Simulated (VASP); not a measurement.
# CsBr (Pm-3m) in VASP: a series of runs, part 2 of 2

VASP 6.6.1. Earlier steps stand in the parts before.

## (5) Single point, LDA (38.85 Å³/atom)

This run uses another cell than the first one, of 38.85 Å³/atom.

File INCAR:

```
SYSTEM = CsBr
PREC = Accurate ; ENCUT = 500
EDIFF = 1E-6 ; ISMEAR = -1
SIGMA = 0.05 ; LREAL = .False.
LASPH = .True. ; NELM = 120
ALGO = Normal ; ISIF = 2
LWAVE = .False. ; LCHARG = .False.
GGA = CA ; NBANDS = 15
GGA_COMPAT = .False.
```

File KPOINTS:

```
Automatic mesh
0
Gamma
  6 6 6
  0 0 0
```

File POSCAR:

```
CsBr
1.0
    4.2671606992      0.0000000000      0.0000000000
    0.0000000000      4.2671606992      0.0000000000
    0.0000000000      0.0000000000      4.2671606992
Cs Br
1 1
Direct
    0.0000000000      0.0000000000      0.0000000000
    0.5000000000      0.5000000000      0.5000000000
```

Potentials or basis: VASP PAW LDA potentials, release 64 (Cs_sv, Br).

Command:

```console
> cat potpaw_LDA.64/Cs_sv/POTCAR potpaw_LDA.64/Br/POTCAR > POTCAR
> mpirun -np 1 vasp_std > vasp.out
```

OUTCAR:

```text
SYSTEM = CsBr
   PREC = Accurate
   ENCUT = 500
   EDIFF = 1E-6
   ISMEAR = -1
   LREAL = .False.
   LASPH = .True.
   NELM = 120
   ISIF = 2
   GGA = CA

 ion  position               nearest neighbor table
   1  0.000  0.000  0.000-
   2  0.500  0.500  0.500-

  LATTYP: Found a simple cubic cell.
 ALAT       =     4.2671606992

  Lattice vectors:

 A1 = (   4.2671606992,   0.0000000000,   0.0000000000)
 A2 = (   0.0000000000,   4.2671606992,   0.0000000000)
 A3 = (   0.0000000000,   0.0000000000,   4.2671606992)

Analysis of symmetry for initial positions (statically):
=====================================================================
 Subroutine PRICEL returns:
 Original cell was already a primitive cell.

 Routine SETGRP: Setting up the symmetry group for a
 simple cubic supercell.

 Subroutine GETGRP returns: Found 48 space group operations
 (whereof 48 operations were pure point group operations)
 out of a pool of 48 trial point group operations.

The static configuration has the point symmetry O_h .

Analysis of symmetry for dynamics (positions and initial velocities):
=====================================================================
 Subroutine PRICEL returns:
 Original cell was already a primitive cell.

 Routine SETGRP: Setting up the symmetry group for a
 simple cubic supercell.

 Subroutine GETGRP returns: Found 48 space group operations
 (whereof 48 operations were pure point group operations)
 out of a pool of 48 trial point group operations.

The dynamic configuration has the point symmetry O_h .

 Subroutine INISYM returns: Found 48 space group operations
 (whereof 48 operations are pure point group operations),
 and found     1 'primitive' translations

----------------------------------------------------------------------------------------

                                     Primitive cell

  volume of cell :      77.6993

  direct lattice vectors                    reciprocal lattice vectors
     4.267160699  0.000000000  0.000000000     0.234347865  0.000000000  0.000000000
     0.000000000  4.267160699  0.000000000     0.000000000  0.234347865  0.000000000
     0.000000000  0.000000000  4.267160699     0.000000000  0.000000000  0.234347865

  length of vectors
     4.267160699  4.267160699  4.267160699     0.234347865  0.234347865  0.234347865

  position of ions in fractional coordinates (direct lattice)
     0.000000000  0.000000000  0.000000000
     0.500000000  0.500000000  0.500000000

  ion indices of the primitive-cell ions
   primitive index   ion index
                 1           1
                 2           2

----------------------------------------------------------------------------------------

 KPOINTS: Automatic mesh

Automatic generation of k-mesh.
 Grid dimensions read from file:
 generate k-points for:    6    6    6

 Generating k-lattice:

  Cartesian coordinates                     Fractional coordinates (reciprocal lattice)
     0.039057978  0.000000000  0.000000000     0.166666667  0.000000000  0.000000000
     0.000000000  0.039057978  0.000000000     0.000000000  0.166666667  0.000000000
     0.000000000  0.000000000  0.039057978     0.000000000  0.000000000  0.166666667

  Length of vectors
     0.039057978  0.039057978  0.039057978

  Shift w.r.t. Gamma in fractional coordinates (k-lattice)
     0.000000000  0.000000000  0.000000000

 Subroutine IBZKPT returns following result:
 ===========================================

 Found     20 irreducible k-points:

 Following reciprocal coordinates:
            Coordinates               Weight
  0.000000  0.000000  0.000000      1.000000
  0.166667  0.000000  0.000000      6.000000
  0.333333  0.000000  0.000000      6.000000
  0.500000  0.000000  0.000000      3.000000
  0.166667  0.166667  0.000000     12.000000
  0.333333  0.166667  0.000000     24.000000
[... 12 lines left out ...]
  0.500000  0.500000  0.333333      6.000000
  0.500000  0.500000  0.500000      1.000000
   k-points           NKPTS =     20   k-points in BZ     NKDIM =     20   number of bands    NBANDS=     15
   number of dos      NEDOS =    301   number of ions     NIONS =      2
   total plane-waves  NPLWV =  32768
   dimension x,y,z NGX =    32 NGY =   32 NGZ =   32
   dimension x,y,z NGXF=    64 NGYF=   64 NGZF=   64
   ions per type =               1   1
   NGX,Y,Z   is equivalent  to a cutoff of  12.47, 12.47, 12.47 a.u.
   NGXF,Y,Z  is equivalent  to a cutoff of  24.93, 24.93, 24.93 a.u.
 SYSTEM =  CsBr
   PREC   = accura    normal or accurate (medium, high low for compatibility)
   ISTART =      0    job   : 0-new  1-cont  2-samecut
   ICHARG =      2    charge: 1-file 2-atom 10-const
   ISPIN  =      1    spin polarized calculation?
   LNONCOLLINEAR =      F non collinear calculations
   LSORBIT =      F    spin-orbit coupling
   LASPH  =      T    aspherical Exc in radial PAW
   ENCUT  =  500.0 eV  36.75 Ry    6.06 a.u.   7.78  7.78  7.78*2*pi/ulx,y,z
   NELM   =    120;   NELMIN=  2; NELMDL= -5     # of ELM steps
   EDIFF  = 0.1E-05   stopping-criterion for ELM
   LREAL  =      F    real-space projection
   EDIFFG = 0.1E-04   stopping-criterion for IOM
   NSW    =      0    number of steps for IOM
   IBRION =     -1    ionic relax: 0-MD 1-quasi-New 2-CG
   NFREE  =      0    steps in history (QN), initial steepest desc. (CG)
   ISIF   =      2    stress and relaxation
   ISYM   =      2    0-nonsym 1-usesym 2-fastsym
   POTIM  = 0.5000    time-step for ionic-motion
   TEBEG  =    0.0;   TEEND  =   0.0 temperature during run
   PSTRESS=    0.0 pullay stress
   NELECT =      16.0000    total number of electrons
   NUPDOWN=      -1.0000    fix difference up-down
   EMIN   =  10.00;   EMAX   =-10.00  energy-range for DOS
   EFERMI =   0.00;   METHOD = LEGACY
   ISMEAR =    -1;   SIGMA  =   0.05  broadening in eV -4-tet -1-fermi 0-gaus
   EFERMI_NEDOS =   21; number of points for ismear=-14 and -15
   IALGO  =     38    algorithm
   IMIX   =      4    mixing-type and parameters
     AMIX     =   0.40;   BMIX     =  1.00
     AMIX_MAG =   1.60;   BMIX_MAG =  1.00
  volume/ion in A,a.u.               =      38.85       262.17
  Fermi-wavevector in a.u.,A,eV,Ry     =   0.966739  1.826871 12.715787  0.934584
  Thomas-Fermi vector in A             =   2.096566
   LORBIT       =      0    0 simple, 1 ext, 2 COOP (PROOUT), +10 PAW based schemes
   GGA     = CA    functional components
   LHFCALC =     F    Hartree Fock is set to
   AEXX    =    0.0000 exact exchange contribution
   IVDW    =     0    specifies the selected vdW correction
   LEPSILON=     F    determine dielectric tensor
   LRPA    =     F    only Hartree local field effects (RPA)
 non-spin polarized calculation
  energy-cutoff  :      500.00
  volume of cell :       77.70
 maximum number of plane-waves:      2008
 NGX is ok and might be reduce to    32
   NGX = 15   NGY = 15   NGZ = 15

 number of electron      15.9999997 magnetization

 Free energy of the ion-electron system (eV)
  ---------------------------------------------------
  ext. energy  EPLUGINS =         0.00000000
  ---------------------------------------------------
  free energy    TOTEN  =        -6.76226245 eV

  energy without entropy =       -6.76226245  energy(sigma->0) =       -6.76226245

 E-fermi :   0.7829     XC(G=0):  -8.4701

 val. band max:       -0.3358221975   @ k =   0.0000   0.0000   0.0000
 cond. band min:       3.8559232023   @ k =   0.0000   0.0000   0.0000
 fundamental gap:      4.1917453998
 Fermi energy:         0.7828553614

 k-point     1 :       0.0000    0.0000    0.0000
  band No.  band energies     occupation
      1     -20.0410      2.00000
      2     -12.7496      2.00000
      3      -6.6236      2.00000
      4      -6.6236      2.00000
      5      -6.6236      2.00000
      6      -0.3358      2.00000
      7      -0.3358      2.00000
      8      -0.3358      2.00000
      9       3.8559      0.00000
     10       4.3161      0.00000
     11       4.3161      0.00000
     12       8.7419      0.00000
     13       8.7419      0.00000
     14       8.7419      0.00000
[... 329 lines left out ...]
      2     -12.5599      2.00000
      3      -7.0647      2.00000
      4      -7.0647      2.00000
      5      -7.0647      2.00000
      6      -1.6062      2.00000
      7      -1.6062      2.00000
      8      -1.6062      2.00000
      9       7.9009      0.00000
     10       7.9009      0.00000
     11       7.9009      0.00000
     12       8.6406      0.00000
     13       8.6406      0.00000
     14       8.6406      0.00000
     15      11.1143      0.00000

------------------------ aborting loop because EDIFF is reached ----------------------------------------

  FORCE on cell =-STRESS in cart. coord.  units (eV):
  Direction    XX          YY          ZZ          XY          YZ          ZX
  --------------------------------------------------------------------------------------
  -------------------------------------------------------------------------------------
  Total       -0.7042743     -0.7042743     -0.7042743      0.0000000     -0.0000000     -0.0000000
  in kB      -14.5223014    -14.5223014    -14.5223014      0.0000000     -0.0000000     -0.0000000
  external PRESSURE =     -14.5223014 kB  Pullay stress =       0.0000000 kB

 VOLUME and BASIS-vectors are now :
 -----------------------------------------------------------------------------
  energy-cutoff  :      500.00
  volume of cell :       77.70
      direct lattice vectors                 reciprocal lattice vectors
     4.267160699  0.000000000  0.000000000     0.234347865  0.000000000  0.000000000
     0.000000000  4.267160699  0.000000000     0.000000000  0.234347865  0.000000000
     0.000000000  0.000000000  4.267160699     0.000000000  0.000000000  0.234347865

 POSITION                                       TOTAL-FORCE (eV/Angst)
 -----------------------------------------------------------------------------------
      0.00000      0.00000      0.00000         0.000000      0.000000      0.000000
      2.13358      2.13358      2.13358         0.000000      0.000000      0.000000
 -----------------------------------------------------------------------------------
    total drift:                                0.000000      0.000000     -0.000000

  FREE ENERGIE OF THE ION-ELECTRON SYSTEM (eV)
  ---------------------------------------------------
  free  energy   TOTEN  =        -6.7622624504 eV

  energy  without entropy=       -6.7622624504  energy(sigma->0) =       -6.76226245
```

stdout:

```text
POSCAR found type information on POSCAR CsBr
 POSCAR found :  2 types and       2 ions
 scaLAPACK will be used
 LDA part: xc-table for (Slater(with rela. corr.)+CA(PZ))
 , standard interpolation
 POSCAR, INCAR and KPOINTS ok, starting setup
 FFT: planning ... GRIDC
 FFT: planning ... GRID_SOFT
 FFT: planning ... GRID
 WAVECAR not read
 entering main loop
```

It took 20 s on 1 thread of Intel Xeon Platinum 8259CL at 2.50GHz (Skylake/Cascade Lake), shared host; peak memory 0.16 GiB.

Results:

```
Free energy            : -6.7623 eV
Pressure               : -1.5 GPa
Band gap on the k mesh : 4.19 eV
```

Caveat: spin-orbit coupling is left out, which moves the levels of the heavy elements.

## (6) The runs side by side

```tsv
level	potentials or basis	cell	smearing	gap on the mesh (eV)	pressure (GPa)
PBE	VASP PAW PBE potentials, release 64 (Cs_sv, Br)	a = 4.326 Å, 2 atoms	fermi-dirac 0.025 eV	4.41	0.7
PBE	VASP PAW PBE potentials, release 64 (Cs_sv, Br)	a = 4.326 Å, 2 atoms	fermi-dirac 0.01 eV	4.41	0.7
LDA	VASP PAW LDA potentials, release 64 (Cs_sv, Br)	a = 4.237 Å, 2 atoms	fermi-dirac 0.05 eV	4.27	-1.2
LDA	VASP PAW LDA potentials, release 64 (Cs_sv, Br)	a = 4.267 Å, 2 atoms	fermi-dirac 0.05 eV	4.19	-1.5
```

Alike in all rows: task single point; no spin polarisation; k mesh 6 × 6 × 6; cutoff (eV) 500.

Caveats: spin-orbit coupling is left out, which moves the levels of the heavy elements.

Total energies depend on the potentials used, so only differences within one code and one set of settings carry meaning.
